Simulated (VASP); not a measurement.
# CuO (Fm-3m) in VASP: single point with r2SCAN

Aim: the single point of CuO with r2SCAN.

All numbers are computed with VASP 6.6.1; they aren't measurements. Logs are shortened: lines on timing, memory, paths and dates and some standing lists are left out, and cuts for length are marked.

### 1 The cell of the first run

The structure is cubic, space group Fm-3m (No. 225). Conventional cell: a = 4.205 Å, b = 4.205 Å, c = 4.205 Å, α = 90.00°, β = 90.00°, γ = 90.00°. Within 2.8 Å of Cu (site symmetry m-3m) lie 6 O at 2.10 Å. Within 2.8 Å of O (site symmetry m-3m) lie 6 Cu at 2.10 Å.

### 2 Single point, r2SCAN, collinear spin, ferromagnetic start

Contents of POSCAR:

```
CuO
1.0
    0.0000000000      2.1022622872      2.1022622872
    2.1022622872      0.0000000000      2.1022622872
    2.1022622872      2.1022622872      0.0000000000
Cu O
1 1
Direct
    0.0000000000      0.0000000000      0.0000000000
    0.5000000000      0.5000000000      0.5000000000
```

Contents of INCAR.step1:

```
PREC = Accurate ; ENCUT = 520
ISMEAR = 0 ; SIGMA = 0.1
LREAL = F ; LASPH = T
NELM = 150 ; ISPIN = 2
MAGMOM = 0.72 0.4 ; LMAXMIX = 4
NBANDS = 20 ; GGA = PE
ALGO = Normal ; EDIFF = 1E-4
LWAVE = T ; LCHARG = F
```

Contents of INCAR.step2:

```
PREC = Accurate ; ENCUT = 520
EDIFF = 1E-6 ; ISMEAR = 0
SIGMA = 0.1 ; LREAL = F
LASPH = T ; NELM = 150
ALGO = Normal ; ISIF = 2
LWAVE = F ; LCHARG = T
ISPIN = 2 ; MAGMOM = 0.72 0.4
LORBIT = 11 ; LMAXMIX = 4
METAGGA = R2SCAN ; LMIXTAU = T
LELF = T ; LVHAR = T
NBANDS = 20 ; ISTART = 1
```

Contents of KPOINTS:

```
Automatic mesh
0
Gamma
  18 18 18
```

Potentials or basis: VASP PAW PBE potentials, release 64 (Cu, O).

Started as:

```console
$ cat potpaw_PBE.64/Cu/POTCAR potpaw_PBE.64/O/POTCAR > POTCAR
$ cp INCAR.step1 INCAR
$ mpirun -np 1 vasp_std > vasp.out
$ cp INCAR.step2 INCAR
$ mpirun -np 1 vasp_std > vasp.out
```

OUTCAR:

```text
PREC = Accurate
   ENCUT = 520
   EDIFF = 1E-6
   ISMEAR = 0
   LREAL = F
   LASPH = T
   NELM = 150
   ISIF = 2
   ISPIN = 2
   LORBIT = 11
   METAGGA = R2SCAN
   ISTART = 1

 ion  position               nearest neighbor table
   1  0.000  0.000  0.000-   2 2.10   2 2.10   2 2.10   2 2.10   2 2.10   2 2.10
   2  0.500  0.500  0.500-   1 2.10   1 2.10   1 2.10   1 2.10   1 2.10   1 2.10

  LATTYP: Found a face centered cubic cell.
 ALAT       =     4.2045245744

  Lattice vectors:

 A1 = (   0.0000000000,   2.1022622872,   2.1022622872)
 A2 = (   2.1022622872,   0.0000000000,   2.1022622872)
 A3 = (   2.1022622872,   2.1022622872,   0.0000000000)

Analysis of symmetry for initial positions (statically):
[... 6 lines left out ...]

 Subroutine GETGRP returns: Found 48 space group operations
 (whereof 48 operations were pure point group operations)
 out of a pool of 48 trial point group operations.

The static configuration has the point symmetry O_h .

Analysis of symmetry for dynamics (positions and initial velocities):
[... 6 lines left out ...]

 Subroutine GETGRP returns: Found 48 space group operations
 (whereof 48 operations were pure point group operations)
 out of a pool of 48 trial point group operations.

The dynamic configuration has the point symmetry O_h .

Analysis of structural, dynamic, and magnetic symmetry:
=====================================================================
 Subroutine PRICEL returns:
 Original cell was already a primitive cell.

 Routine SETGRP: Setting up the symmetry group for a
 face centered cubic supercell.

 Subroutine GETGRP returns: Found 48 space group operations
 (whereof 48 operations were pure point group operations)
 out of a pool of 48 trial point group operations.

The overall configuration has the point symmetry O_h .

 Subroutine INISYM returns: Found 48 space group operations
 (whereof 48 operations are pure point group operations),
 and found     1 'primitive' translations

----------------------------------------------------------------------------------------

                                     Primitive cell

  volume of cell :      18.5819

  direct lattice vectors                    reciprocal lattice vectors
     0.000000000  2.102262287  2.102262287    -0.237839019  0.237839019  0.237839019
     2.102262287  0.000000000  2.102262287     0.237839019 -0.237839019  0.237839019
     2.102262287  2.102262287  0.000000000     0.237839019  0.237839019 -0.237839019

  length of vectors
     2.973047838  2.973047838  2.973047838     0.411949265  0.411949265  0.411949265

  position of ions in fractional coordinates (direct lattice)
     0.000000000  0.000000000  0.000000000
     0.500000000  0.500000000  0.500000000

  ion indices of the primitive-cell ions
   primitive index   ion index
                 1           1
                 2           2

----------------------------------------------------------------------------------------

 KPOINTS: Automatic mesh

Automatic generation of k-mesh.
 Grid dimensions read from file:
 generate k-points for:   18   18   18

 Generating k-lattice:

  Cartesian coordinates                     Fractional coordinates (reciprocal lattice)
    -0.013213279  0.013213279  0.013213279     0.055555556  0.000000000  0.000000000
     0.013213279 -0.013213279  0.013213279     0.000000000  0.055555556  0.000000000
     0.013213279  0.013213279 -0.013213279     0.000000000  0.000000000  0.055555556

  Length of vectors
     0.022886070  0.022886070  0.022886070

  Shift w.r.t. Gamma in fractional coordinates (k-lattice)
     0.000000000  0.000000000  0.000000000

 Subroutine IBZKPT returns following result:
 ===========================================

 Found    195 irreducible k-points:

 Following reciprocal coordinates:
            Coordinates               Weight
  0.000000  0.000000  0.000000      1.000000
  0.055556  0.000000  0.000000      8.000000
  0.111111  0.000000  0.000000      8.000000
  0.166667  0.000000  0.000000      8.000000
  0.222222  0.000000  0.000000      8.000000
  0.277778  0.000000  0.000000      8.000000
[... 16 lines left out ...]
 -0.277778  0.055556  0.000000     24.000000
 -0.222222  0.055556  0.000000     24.000000
 [... further k-points ...]
   k-points           NKPTS =    195   k-points in BZ     NKDIM =    195   number of bands    NBANDS=     20
   number of dos      NEDOS =    301   number of ions     NIONS =      2
   total plane-waves  NPLWV =  13824
   dimension x,y,z NGX =    24 NGY =   24 NGZ =   24
   dimension x,y,z NGXF=    48 NGYF=   48 NGZF=   48
   ions per type =               1   1
   NGX,Y,Z   is equivalent  to a cutoff of  13.42, 13.42, 13.42 a.u.
   NGXF,Y,Z  is equivalent  to a cutoff of  26.84, 26.84, 26.84 a.u.
 SYSTEM =  unknown system
   PREC   = accura    normal or accurate (medium, high low for compatibility)
   ISTART =      1    job   : 0-new  1-cont  2-samecut
   ICHARG =      0    charge: 1-file 2-atom 10-const
   ISPIN  =      2    spin polarized calculation?
   LNONCOLLINEAR =      F non collinear calculations
   LSORBIT =      F    spin-orbit coupling
   LASPH  =      T    aspherical Exc in radial PAW
   ENCUT  =  520.0 eV  38.22 Ry    6.18 a.u.   5.53  5.53  5.53*2*pi/ulx,y,z
   NELM   =    150;   NELMIN=  2; NELMDL=  0     # of ELM steps
   EDIFF  = 0.1E-05   stopping-criterion for ELM
   LREAL  =      F    real-space projection
   EDIFFG = 0.1E-04   stopping-criterion for IOM
   NSW    =      0    number of steps for IOM
   IBRION =     -1    ionic relax: 0-MD 1-quasi-New 2-CG
   NFREE  =      0    steps in history (QN), initial steepest desc. (CG)
   ISIF   =      2    stress and relaxation
   ISYM   =      2    0-nonsym 1-usesym 2-fastsym
   POTIM  = 0.5000    time-step for ionic-motion
   TEBEG  =    0.0;   TEEND  =   0.0 temperature during run
   PSTRESS=    0.0 pullay stress
   NELECT =      17.0000    total number of electrons
   NUPDOWN=      -1.0000    fix difference up-down
   EMIN   =  10.00;   EMAX   =-10.00  energy-range for DOS
   EFERMI =   0.00;   METHOD = LEGACY
   ISMEAR =     0;   SIGMA  =   0.10  broadening in eV -4-tet -1-fermi 0-gaus
   EFERMI_NEDOS =   21; number of points for ismear=-14 and -15
   IALGO  =     38    algorithm
   IMIX   =      4    mixing-type and parameters
     AMIX     =   0.40;   BMIX     =  1.00
     AMIX_MAG =   1.60;   BMIX_MAG =  1.00
  volume/ion in A,a.u.               =       9.29        62.70
  Fermi-wavevector in a.u.,A,eV,Ry     =   1.589257  3.003261 34.364766  2.525739
  Thomas-Fermi vector in A             =   2.688135
   LORBIT       =     11    0 simple, 1 ext, 2 COOP (PROOUT), +10 PAW based schemes
   METAGGA = R2SCAN    functional components
   LHFCALC =     F    Hartree Fock is set to
   AEXX    =    0.0000 exact exchange contribution
   IVDW    =     0    specifies the selected vdW correction
   LEPSILON=     F    determine dielectric tensor
   LRPA    =     F    only Hartree local field effects (RPA)
 spin polarized calculation
 Gauss-broadening in eV      SIGMA  =   0.10
  energy-cutoff  :      520.00
  volume of cell :       18.58
 maximum number of plane-waves:       531
 NGX is ok and might be reduce to    24
   NGX = 11   NGY = 11   NGZ = 11

 number of electron      16.9999994 magnetization       0.0027168

 number of electron      16.9999994 magnetization      -0.0012571

 Free energy of the ion-electron system (eV)
  ---------------------------------------------------
  ext. energy  EPLUGINS =         0.00000000
  ---------------------------------------------------
  free energy    TOTEN  =       -17.97786954 eV

  energy without entropy =      -17.96909001  energy(sigma->0) =      -17.97347977

 E-fermi :   6.2646     XC(G=0): -13.2749

 val. band max:        6.2585851493   @ k =   0.5000   0.2778   0.1111
 cond. band min:       6.2731726744   @ k =  -0.3889   0.2778   0.1111
 fundamental gap:      0.0145875251
 Fermi energy:         6.2645922936

 spin component 1

 k-point     1 :       0.0000    0.0000    0.0000
  band No.  band energies     occupation
      1     -14.5776      1.00000
      2       3.5880      1.00000
      3       3.5881      1.00000
      4       3.5881      1.00000
      5       3.6485      1.00000
      6       3.6485      1.00000
[... 12 lines left out ...]
     19      32.9677      0.00000
     20      42.4499      0.00000

 k-point     2 :       0.0556    0.0000    0.0000
  band No.  band energies     occupation
      1     -14.5442      1.00000
      2       3.1590      1.00000
      3       3.2556      1.00000
      4       3.2557      1.00000
      5       3.6500      1.00000
      6       3.6500      1.00000
[... 12 lines left out ...]
     19      33.5245      0.00000
     20      42.2489      0.00000

 k-point     3 :       0.1111    0.0000    0.0000
  band No.  band energies     occupation
      1     -14.4467      1.00000
      2       2.4743      1.00000
      3       2.7918      1.00000
      4       2.7919      1.00000
      5       3.6986      1.00000
      6       3.6986      1.00000
[... 12 lines left out ...]
     19      34.7876      0.00000
     20      41.6605      0.00000

 k-point     4 :       0.1667    0.0000    0.0000
  band No.  band energies     occupation
      1     -14.2928      1.00000
      2       1.6682      1.00000
      3       2.3538      1.00000
      4       2.3539      1.00000
      5       3.7748      1.00000
      6       3.7748      1.00000
[... 429 lines left out ...]
 k-point    23 :      -0.2778    0.0556    0.0000
  band No.  band energies     occupation
      1     -13.7827      1.00000
      2      -0.1823      1.00000
      3       1.4535      1.00000
      4       1.5961      1.00000
      5       3.9545      1.00000
      6       4.0578      1.00000
[... 12 lines left out ...]
     19      38.9304      0.00000
     20      40.4575      0.00000

 k-point    24 :      -0.2222    0.0556    0.0000
  band No.  band energies     occupation
      1     -14.0022      1.00000
      2       0.5240      1.00000
      3       1.7387      1.00000
      4       1.9358      1.00000
      5       3.8478      1.00000
      6       3.9726      1.00000
[... 12 lines left out ...]
     19      38.5459      0.00000
     20      39.6934      0.00000

 [... further k-points ...]

 spin component 2

 k-point     1 :       0.0000    0.0000    0.0000
  band No.  band energies     occupation
      1     -14.5783      1.00000
      2       3.5875      1.00000
      3       3.5876      1.00000
      4       3.5876      1.00000
      5       3.6475      1.00000
      6       3.6475      1.00000
[... 12 lines left out ...]
     19      32.9672      0.00000
     20      42.4495      0.00000

 k-point     2 :       0.0556    0.0000    0.0000
  band No.  band energies     occupation
      1     -14.5450      1.00000
      2       3.1583      1.00000
      3       3.2545      1.00000
      4       3.2546      1.00000
      5       3.6493      1.00000
      6       3.6493      1.00000
[... 12 lines left out ...]
     19      33.5240      0.00000
     20      42.2485      0.00000

 k-point     3 :       0.1111    0.0000    0.0000
  band No.  band energies     occupation
      1     -14.4474      1.00000
      2       2.4736      1.00000
      3       2.7906      1.00000
      4       2.7907      1.00000
      5       3.6979      1.00000
      6       3.6979      1.00000
[... 12 lines left out ...]
     19      34.7871      0.00000
     20      41.6600      0.00000

 k-point     4 :       0.1667    0.0000    0.0000
  band No.  band energies     occupation
      1     -14.2935      1.00000
      2       1.6675      1.00000
      3       2.3526      1.00000
      4       2.3527      1.00000
      5       3.7741      1.00000
      6       3.7741      1.00000
[... 429 lines left out ...]
 k-point    23 :      -0.2778    0.0556    0.0000
  band No.  band energies     occupation
      1     -13.7835      1.00000
      2      -0.1829      1.00000
      3       1.4522      1.00000
      4       1.5950      1.00000
      5       3.9539      1.00000
      6       4.0570      1.00000
[... 12 lines left out ...]
     19      38.9299      0.00000
     20      40.4571      0.00000

 k-point    24 :      -0.2222    0.0556    0.0000
  band No.  band energies     occupation
      1     -14.0030      1.00000
      2       0.5234      1.00000
      3       1.7375      1.00000
      4       1.9347      1.00000
      5       3.8472      1.00000
      6       3.9718      1.00000
[... 12 lines left out ...]
     19      38.5454      0.00000
     20      39.6930      0.00000

 [... further k-points ...]
[... 5 lines left out ...]
  --------------------------------------------------------------------------------------
  -------------------------------------------------------------------------------------
  Total       -0.2031540     -0.2031540     -0.2031540      0.0000000      0.0000000     -0.0000000
  in kB      -17.5164144    -17.5164144    -17.5164144      0.0000000      0.0000000     -0.0000000
  external PRESSURE =     -17.5164144 kB  Pullay stress =       0.0000000 kB

 VOLUME and BASIS-vectors are now :
 -----------------------------------------------------------------------------
  energy-cutoff  :      520.00
  volume of cell :       18.58
      direct lattice vectors                 reciprocal lattice vectors
     0.000000000  2.102262287  2.102262287    -0.237839019  0.237839019  0.237839019
     2.102262287  0.000000000  2.102262287     0.237839019 -0.237839019  0.237839019
     2.102262287  2.102262287  0.000000000     0.237839019  0.237839019 -0.237839019

 POSITION                                       TOTAL-FORCE (eV/Angst)
 -----------------------------------------------------------------------------------
      0.00000      0.00000      0.00000        -0.000000     -0.000000      0.000000
      2.10226      2.10226      2.10226         0.000000      0.000000     -0.000000
 -----------------------------------------------------------------------------------
    total drift:                                0.000000     -0.000000     -0.000000

  FREE ENERGIE OF THE ION-ELECTRON SYSTEM (eV)
  ---------------------------------------------------
  free  energy   TOTEN  =       -17.9778695392 eV

  energy  without entropy=      -17.9690900094  energy(sigma->0) =      -17.97347977

 total charge

# of ion       s       p       d       tot
------------------------------------------
    1        0.311   0.343   9.169   9.823
    2        1.581   3.391   0.000   4.972
--------------------------------------------------
tot          1.892   3.734   9.169  14.795

 magnetization (x)

# of ion       s       p       d       tot
------------------------------------------
    1        0.000  -0.000  -0.001  -0.001
    2       -0.000  -0.000   0.000  -0.000
--------------------------------------------------
tot         -0.000  -0.000  -0.001  -0.002
```

Run time: 15 min. Hardware: 1 thread of Intel Xeon Platinum 8375C at 2.90GHz (Ice Lake), shared host; peak memory 0.24 GiB.

What came out:

```yaml
Free_energy: -17.9779 eV
Pressure: -1.8 GPa
Net_moment: 0.00 μB per cell
Valence_electrons_inside_the_program's_atomic_spheres: Cu 9.82; O 4.97
```

Caveat: the PAW data sets were made with another functional, which shifts forces and pressure a little; semilocal functionals often make such compounds metallic where correlation or magnetic order opens a gap, which also shifts bond lengths. With open d or f shells a metallic result of r2SCAN can be an artefact of self-interaction; +U or a hybrid may open a gap.
